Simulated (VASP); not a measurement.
Set up this calculation in VASP 6.6.1, as the native input.

```yaml
Task: single point
Functional: PBE
Potentials_or_basis: VASP PAW PBE potentials, release 64 (Mg, F, Br)
Cutoff: 520 eV
k_mesh: 12 × 12 × 1
Occupations: gaussian, width 0.01 eV
Spin: non-collinear spin, zero start, spin-orbit coupling
Starting_moments: "[[0.0, 0.0, 0.0], [0.0, 0.0, 0.0], [0.0, 0.0, 0.0]] μB"
Dipole_correction: yes
Further_INCAR_settings: ALGO = Normal; EDIFF = 1e-06; NBANDS = 29
```

The structure of MgBrF lies in POSCAR:

```
MgBrF
1.0
    3.4048684003      0.0000000000      0.0000000000
   -1.7024342001      2.9487025312      0.0000000000
    0.0000000000      0.0000000000     29.3741521600
Mg F Br
1 1 1
Direct
    0.3333333333      0.6666666667      0.3151533568
    0.6666666667      0.3333333333      0.3491493687
    0.6666666667      0.3333333333      0.2548727406
```

These files were run (other wordings do the same):

INCAR

```
SYSTEM = MgBrF
ALGO = Normal ; DIPOL = 0.5 0.5 0.306
EDIFF = 1E-6 ; ENCUT = 520
GGA = PE ; GGA_COMPAT = .False.
IDIPOL = 3 ; ISIF = 2
ISMEAR = 0 ; LASPH = .True.
LCHARG = .True. ; LDIPOL = .True.
LORBIT = 11 ; LORBMOM = .True.
LREAL = .False. ; LSORBIT = .True.
LVACPOTAV = .True. ; LVHAR = .True.
LWAVE = .False. ; MAGMOM = 0 0 0 0 0 0 0 0 0
NBANDS = 29 ; NELM = 150
PREC = Accurate ; SIGMA = 0.01
```

KPOINTS

```
k-points
0
Gamma
  12 12 1
  0 0 0
```

Potentials or basis: VASP PAW PBE potentials, release 64 (Mg, F, Br).

The run is started by

```sh
$ cat potpaw_PBE.64/Mg/POTCAR potpaw_PBE.64/F/POTCAR potpaw_PBE.64/Br/POTCAR > POTCAR
$ mpirun -np 1 vasp_ncl > vasp.out
```

It gave:

```yaml
Largest_force: 0.178 eV/Å
Net_moment: 0.00 μB per cell
Valence_electrons_inside_the_program's_atomic_spheres: Mg 0.28; F 6.08; Br 4.94
```

Run time: 11 min on 1 thread of Intel(R) Xeon(R) 6975P-C (Granite Rapids) (shared host), peak memory 1.3 GiB.
